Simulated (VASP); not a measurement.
# SiNi (P1) in VASP: single point with PBE

Aim: the single point of SiNi with PBE.

All numbers are computed with VASP 6.6.1; they aren't measurements. Logs are shortened: lines on timing, memory, paths and dates and some standing lists are left out, and cuts for length are marked.

### 1 The cell of the first run

The typed cell holds 8 atoms: a = 5.017 Å, b = 3.600 Å, c = 5.842 Å, α = 90.84°, β = 94.34°, γ = 90.18°.

### 2 Single point, PBE (atoms moved at random and the cell strained at random)

File INCAR:

```
SYSTEM = SiNi
PREC     = Accurate       ! precision mode
ENCUT    = 520            ! plane-wave cutoff, eV
EDIFF    = 1E-7           ! SCF threshold, eV
ISMEAR   = 0              ! smearing method
SIGMA    = 0.15           ! smearing width, eV
LREAL    = .FALSE.        ! projectors in reciprocal space
LASPH    = .TRUE.         ! aspherical terms in the spheres
NELM     = 100            ! most SCF steps
ALGO     = Fast           ! electronic algorithm
ISIF     = 2              ! what is computed and relaxed
LWAVE    = .FALSE.        ! write WAVECAR
LCHARG   = .FALSE.        ! write CHGCAR
GGA      = PE             ! functional
NBANDS   = 38             ! bands
```

File KPOINTS:

```
Automatic mesh
0
G
  8 12 8
  0 0 0
```

File POSCAR:

```
SiNi
1.0
    5.0129722430     -0.0089350788     -0.1962768409
   -0.0058517197      3.5994712133     -0.0261986570
   -0.2140087725     -0.0436170629      5.8374831959
Si Ni
4 4
Direct
    0.3189352718      0.7627016473      0.0846678870
    0.1865492300      0.2465902550      0.5839748636
    0.8121372609      0.7478709977      0.4144442095
    0.6785997520      0.2414845926      0.9148633642
    0.0123159302      0.2431579449      0.1837355812
    0.4901031447      0.7591136069      0.6929169019
    0.5049957974      0.2419219376      0.3108235784
    0.9963636131      0.7571590182      0.8145736143
```

Potentials or basis: VASP PAW PBE potentials, release 64 (Si, Ni).

Launch:

```bash
$ cat potpaw_PBE.64/Si/POTCAR potpaw_PBE.64/Ni/POTCAR > POTCAR
$ mpirun -np 1 vasp_std > vasp.out
```

OUTCAR:

```text
SYSTEM = SiNi
   PREC = Accurate
   ENCUT = 520
   EDIFF = 1E-7
   ISMEAR = 0
   LREAL = .FALSE.
   LASPH = .TRUE.
   NELM = 100
   ISIF = 2
   GGA = PE

 ion  position               nearest neighbor table
   1  0.319  0.763  0.085-   8 2.17   7 2.31   5 2.41   7 2.46   6 2.50   5 2.52   4 2.74   4 2.83
                             3 3.02
   2  0.187  0.247  0.584-   7 2.34   6 2.39   5 2.43   6 2.43   8 2.47   8 2.50   3 2.72   3 2.75
                             4 3.02
   3  0.812  0.748  0.414-   6 2.38   7 2.41   7 2.42   8 2.45   5 2.50   5 2.50   2 2.72   2 2.75
                             1 3.02
   4  0.679  0.241  0.915-   5 2.21   6 2.31   6 2.44   8 2.46   7 2.53   8 2.55   1 2.74   1 2.83
                             2 3.02
   5  0.012  0.243  0.184-   4 2.21   1 2.41   2 2.43   3 2.50   3 2.50   1 2.52   7 2.53   7 2.70
                             8 2.75   8 2.86
   6  0.490  0.759  0.693-   4 2.31   3 2.38   2 2.39   2 2.43   4 2.44   1 2.50   8 2.59   8 2.63
                             7 2.85   7 2.89
   7  0.505  0.242  0.311-   1 2.31   2 2.34   3 2.41   3 2.42   1 2.46   5 2.53   4 2.53   5 2.70
                             6 2.85   6 2.89
   8  0.996  0.757  0.815-   1 2.17   3 2.45   4 2.46   2 2.47   2 2.50   4 2.55   6 2.59   6 2.63
                             5 2.75   5 2.86

  LATTYP: Found a triclinic cell.
 ALAT       =     6.8164114728
 B/A-ratio  =     0.5280742405
 C/A-ratio  =     0.7359915461
 COS(alpha) =     0.0031206452
 COS(beta)  =     0.0665136044
 COS(gamma) =     0.5154936137

  Lattice vectors:

 A1 = (  -0.2198604922,   3.5558541504,   5.8112845389)
 A2 = (  -0.0058517197,   3.5994712133,  -0.0261986570)
 A3 = (  -5.0129722430,   0.0089350788,   0.1962768409)

Analysis of symmetry for initial positions (statically):
=====================================================================
 Subroutine PRICEL returns:
 Original cell was already a primitive cell.

 Routine SETGRP: Setting up the symmetry group for a
 triclinic supercell.

 Subroutine GETGRP returns: Found  1 space group operations
 (whereof  1 operations were pure point group operations)
 out of a pool of  2 trial point group operations.

The static configuration has the point symmetry C_1 .

Analysis of symmetry for dynamics (positions and initial velocities):
=====================================================================
 Subroutine PRICEL returns:
 Original cell was already a primitive cell.

 Routine SETGRP: Setting up the symmetry group for a
 triclinic supercell.

 Subroutine GETGRP returns: Found  1 space group operations
 (whereof  1 operations were pure point group operations)
 out of a pool of  2 trial point group operations.

The dynamic configuration has the point symmetry C_1 .

 Subroutine INISYM returns: Found  1 space group operations
 (whereof  1 operations are pure point group operations),
 and found     1 'primitive' translations

----------------------------------------------------------------------------------------

                                     Primitive cell

  volume of cell :     105.1745

  direct lattice vectors                    reciprocal lattice vectors
     5.012972243 -0.008935079 -0.196276841     0.199769992  0.000378096  0.007326620
    -0.005851720  3.599471213 -0.026198657     0.000577320  0.277834788  0.002097118
    -0.214008772 -0.043617063  5.837483196     0.006719565  0.001259637  0.171562462

  length of vectors
     5.016821219  3.599571312  5.841567621     0.199904657  0.277843302  0.171698624

  position of ions in fractional coordinates (direct lattice)
     0.318935272  0.762701647  0.084667887
     0.186549230  0.246590255  0.583974864
     0.812137261  0.747870998  0.414444209
     0.678599752  0.241484593  0.914863364
     0.012315930  0.243157945  0.183735581
     0.490103145  0.759113607  0.692916902
     0.504995797  0.241921938  0.310823578
     0.996363613  0.757159018  0.814573614

  ion indices of the primitive-cell ions
   primitive index   ion index
                 1           1
                 2           2
                 3           3
                 4           4
                 5           5
                 6           6
                 7           7
                 8           8

----------------------------------------------------------------------------------------

 KPOINTS: Automatic mesh

Automatic generation of k-mesh.
 Grid dimensions read from file:
 generate k-points for:    8   12    8

 Generating k-lattice:

  Cartesian coordinates                     Fractional coordinates (reciprocal lattice)
     0.024971249  0.000047262  0.000915828     0.125000000  0.000000000 -0.000000000
     0.000048110  0.023152899  0.000174760     0.000000000  0.083333333  0.000000000
     0.000839946  0.000157455  0.021445308     0.000000000 -0.000000000  0.125000000

  Length of vectors
     0.024988082  0.023153608  0.021462328

  Shift w.r.t. Gamma in fractional coordinates (k-lattice)
     0.000000000  0.000000000  0.000000000

 Subroutine IBZKPT returns following result:
 ===========================================

 Found    388 irreducible k-points:

 Following reciprocal coordinates:
            Coordinates               Weight
  0.000000  0.000000  0.000000      1.000000
  0.125000 -0.000000  0.000000      2.000000
  0.250000 -0.000000  0.000000      2.000000
  0.375000  0.000000  0.000000      2.000000
  0.500000 -0.000000  0.000000      1.000000
  0.000000  0.083333  0.000000      2.000000
[... 16 lines left out ...]
  0.125000  0.250000  0.000000      2.000000
  0.250000  0.250000  0.000000      2.000000
 [... further k-points ...]
   k-points           NKPTS =    388   k-points in BZ     NKDIM =    388   number of bands    NBANDS=     38
   number of dos      NEDOS =    301   number of ions     NIONS =      8
   total plane-waves  NPLWV =  53760
   dimension x,y,z NGX =    40 NGY =   28 NGZ =   48
   dimension x,y,z NGXF=    80 NGYF=   56 NGZF=   96
   ions per type =               4   4
   NGX,Y,Z   is equivalent  to a cutoff of  13.26, 12.93, 13.66 a.u.
   NGXF,Y,Z  is equivalent  to a cutoff of  26.51, 25.86, 27.32 a.u.
 SYSTEM =  SiNi
   PREC   = accura    normal or accurate (medium, high low for compatibility)
   ISTART =      0    job   : 0-new  1-cont  2-samecut
   ICHARG =      2    charge: 1-file 2-atom 10-const
   ISPIN  =      1    spin polarized calculation?
   LNONCOLLINEAR =      F non collinear calculations
   LSORBIT =      F    spin-orbit coupling
   LASPH  =      T    aspherical Exc in radial PAW
   ENCUT  =  520.0 eV  38.22 Ry    6.18 a.u.   9.33  6.69 10.86*2*pi/ulx,y,z
   NELM   =    100;   NELMIN=  2; NELMDL= -5     # of ELM steps
   EDIFF  = 0.1E-06   stopping-criterion for ELM
   LREAL  =      F    real-space projection
   EDIFFG = 0.1E-05   stopping-criterion for IOM
   NSW    =      0    number of steps for IOM
   IBRION =     -1    ionic relax: 0-MD 1-quasi-New 2-CG
   NFREE  =      0    steps in history (QN), initial steepest desc. (CG)
   ISIF   =      2    stress and relaxation
   ISYM   =      2    0-nonsym 1-usesym 2-fastsym
   POTIM  = 0.5000    time-step for ionic-motion
   TEBEG  =    0.0;   TEEND  =   0.0 temperature during run
   PSTRESS=    0.0 pullay stress
   NELECT =      56.0000    total number of electrons
   NUPDOWN=      -1.0000    fix difference up-down
   EMIN   =  10.00;   EMAX   =-10.00  energy-range for DOS
   EFERMI =   0.00;   METHOD = LEGACY
   ISMEAR =     0;   SIGMA  =   0.15  broadening in eV -4-tet -1-fermi 0-gaus
   EFERMI_NEDOS =   21; number of points for ismear=-14 and -15
   IALGO  =     68    algorithm
   IMIX   =      4    mixing-type and parameters
     AMIX     =   0.40;   BMIX     =  1.00
     AMIX_MAG =   1.60;   BMIX_MAG =  1.00
  volume/ion in A,a.u.               =      13.15        88.72
  Fermi-wavevector in a.u.,A,eV,Ry     =   1.326887  2.507453 23.954822  1.760630
  Thomas-Fermi vector in A             =   2.456241
   LORBIT       =      0    0 simple, 1 ext, 2 COOP (PROOUT), +10 PAW based schemes
   GGA     = PE    functional components
   LHFCALC =     F    Hartree Fock is set to
   AEXX    =    0.0000 exact exchange contribution
   IVDW    =     0    specifies the selected vdW correction
   LEPSILON=     F    determine dielectric tensor
   LRPA    =     F    only Hartree local field effects (RPA)
 non-spin polarized calculation
 RMM-DIIS sequential band-by-band and
 Gauss-broadening in eV      SIGMA  =   0.15
  energy-cutoff  :      520.00
  volume of cell :      105.17
 maximum number of plane-waves:      2868
 NGX is ok and might be reduce to    40

 number of electron      55.9999978 magnetization

 Free energy of the ion-electron system (eV)
  ---------------------------------------------------
  ext. energy  EPLUGINS =         0.00000000
  ---------------------------------------------------
  free energy    TOTEN  =       -46.85588911 eV

  energy without entropy =      -46.82051180  energy(sigma->0) =      -46.83820045

 E-fermi :   9.2140     XC(G=0): -11.8031

 val. band max:        9.2128770132   @ k =  -0.2500   0.2500   0.3750
 cond. band min:       9.2155917977   @ k =   0.2500  -0.2500   0.1250
 fundamental gap:      0.0027147845
 Fermi energy:         9.2140485218

 k-point     1 :       0.0000    0.0000    0.0000
  band No.  band energies     occupation
      1      -3.0244      2.00000
      2       0.2332      2.00000
      3       1.2037      2.00000
      4       2.3428      2.00000
      5       3.3528      2.00000
      6       3.6907      2.00000
[... 30 lines left out ...]
     37      15.0587      0.00000
     38      15.2824      0.00000

 k-point     2 :       0.1250   -0.0000    0.0000
  band No.  band energies     occupation
      1      -2.9357      2.00000
      2       0.1334      2.00000
      3       1.2693      2.00000
      4       1.8111      2.00000
      5       3.5637      2.00000
      6       4.0468      2.00000
[... 30 lines left out ...]
     37      14.9834      0.00000
     38      15.4457      0.00000
[... 859 lines left out ...]
     37      14.3757      0.00000
     38      15.8897      0.00000

 k-point    24 :       0.2500    0.2500    0.0000
  band No.  band energies     occupation
      1      -1.9880      2.00000
      2       0.2654      2.00000
      3       1.5580      2.00000
      4       1.8603      2.00000
      5       3.5246      2.00000
      6       4.2820      2.00000
[... 30 lines left out ...]
     37      14.8416      0.00000
     38      16.1064      0.00000

 [... further k-points ...]

------------------------ aborting loop because EDIFF is reached ----------------------------------------

  FORCE on cell =-STRESS in cart. coord.  units (eV):
  Direction    XX          YY          ZZ          XY          YZ          ZX
  --------------------------------------------------------------------------------------
  -------------------------------------------------------------------------------------
  Total       -0.8579225     -8.8691866     -6.8165634      0.3967459      1.1764955      5.7526312
  in kB      -13.0691750   -135.1088808   -103.8402168      6.0438340     17.9221616     87.6327899
  external PRESSURE =     -84.0060909 kB  Pullay stress =       0.0000000 kB

 VOLUME and BASIS-vectors are now :
 -----------------------------------------------------------------------------
  energy-cutoff  :      520.00
  volume of cell :      105.17
      direct lattice vectors                 reciprocal lattice vectors
     5.012972243 -0.008935079 -0.196276841     0.199769992  0.000378096  0.007326620
    -0.005851720  3.599471213 -0.026198657     0.000577320  0.277834788  0.002097118
    -0.214008772 -0.043617063  5.837483196     0.006719565  0.001259637  0.171562462

 POSITION                                       TOTAL-FORCE (eV/Angst)
 -----------------------------------------------------------------------------------
      1.57623      2.73878      0.41167         0.485797     -0.510111      0.517837
      0.80875      0.86046      3.36587        -0.213421      0.131006      0.160343
      3.97815      2.66661      2.24031         0.141573     -0.004078     -0.071577
      3.20460      0.82325      5.20098        -0.179165      0.411711     -0.307574
      0.02100      0.86712      1.06377        -0.128361      0.184662      0.829294
      2.30414      2.69781      3.92881         0.143429     -0.410681      0.057947
      2.46360      0.85272      1.70897         0.305758      0.373129     -0.182617
      4.81599      2.68094      4.53966        -0.555608     -0.175638     -1.003653
 -----------------------------------------------------------------------------------
    total drift:                                0.000037     -0.000025      0.000171

  FREE ENERGIE OF THE ION-ELECTRON SYSTEM (eV)
  ---------------------------------------------------
  free  energy   TOTEN  =       -46.8558891076 eV

  energy  without entropy=      -46.8205118020  energy(sigma->0) =      -46.83820045
```

Wall time 41 min (1 thread of Oxide Virtual Turin-like, shared host); peak memory 1.1 GiB.

What came out:

| Quantity | Value |
| --- | --- |
| Free energy | -46.8559 eV |
| Pressure | -8.4 GPa |
| Largest force | 1.161 eV/Å |
| Band gap on the k mesh | zero (bands 28 and 29 overlap by 1.89 eV) |

Forces on the atoms (eV/Å):
```
Si   0.486 -0.510  0.518
Si  -0.213  0.131  0.160
Si   0.142 -0.004 -0.072
Si  -0.179  0.412 -0.308
Ni  -0.128  0.185  0.829
Ni   0.143 -0.411  0.058
Ni   0.306  0.373 -0.183
Ni  -0.556 -0.176 -1.004
```

Levels at points of the mesh, in eV from the Fermi level:
| k point | band 24 | band 25 | band 26 | band 27 | band 28 | band 29 | band 30 | band 31 | band 32 | band 33 |
| --- | --- | --- | --- | --- | --- | --- | --- | --- | --- | --- |
| (0.00, 0.00, 0.00) | -1.77 | -1.55 | -1.47 | -0.80 | -0.49 | 0.71 | 1.49 | 2.87 | 2.98 | 3.38 |
| (0.50, 0.00, 0.00) | -1.70 | -1.54 | -1.47 | 0.68 | 0.80 | 1.65 | 1.80 | 2.75 | 2.84 | 3.53 |
| (0.00, 0.50, 0.00) | -1.72 | -1.68 | -1.68 | -1.08 | -1.06 | -0.52 | -0.49 | 1.47 | 1.73 | 2.40 |
| (0.50, 0.50, 0.00) | -1.75 | -1.52 | -1.49 | -1.29 | -1.29 | 0.09 | 0.13 | 0.22 | 0.42 | 4.61 |
| (0.00, 0.00, 0.50) | -1.70 | -1.08 | -1.02 | -0.17 | -0.13 | 0.32 | 0.40 | 2.48 | 2.60 | 3.53 |
| (0.50, 0.00, 0.50) | -1.69 | -1.20 | -0.52 | 0.98 | 1.34 | 1.61 | 1.85 | 2.06 | 2.32 | 2.37 |
| (0.00, 0.50, 0.50) | -1.85 | -1.71 | -1.69 | -1.35 | -1.31 | 0.39 | 0.48 | 1.00 | 1.02 | 1.94 |
| (0.50, 0.50, 0.50) | -1.83 | -1.67 | -1.65 | -1.55 | -1.54 | 1.84 | 1.94 | 2.31 | 2.55 | 3.16 |

Caveat: the cell differs from its parent crystal (atoms moved at random and the cell strained at random); the stress differs along the axes, from -14 to -1 GPa; forces of over 1 eV/Å act on the atoms, so gaps and moduli don't describe the material at rest.
